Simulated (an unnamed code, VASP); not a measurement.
# Sn in VASP and in the unnamed code

```
Sn
1.0
    -1.71802    2.01460    2.01101
     1.71802   -2.01460    2.01101
     1.71802    2.01460   -2.01101
Sn
1
Direct
  0.00000 0.00000 0.00000
```

Alike in both runs: functional PBE; k mesh 16 × 16 × 16; occupations gaussian, width 0.1 eV; no spin polarisation.

The unnamed code relaxed the structure, and its values are those at the end. VASP's run is a single point on that final structure, the one shown.

|  | VASP | unnamed code |
| --- | --- | --- |
| version | VASP 6.6.1 | unnamed code |
| potentials or method | VASP PAW PBE potentials, release 64 (Sn_d) | scalar-relativistic, plane waves, PAW |
| plane-wave cutoff (eV) | 520 | 420 |
| valence electrons in the cell | 14 | 14 |

|  | VASP | unnamed code | unnamed code less VASP |
| --- | --- | --- | --- |
| gap on the k mesh at the Fermi level (eV) | none | none | - |
| pressure (GPa) | 0.0 | 0.0 | -0.02 |

A gap of «none» marks a metal or a gap that the smearing closes.
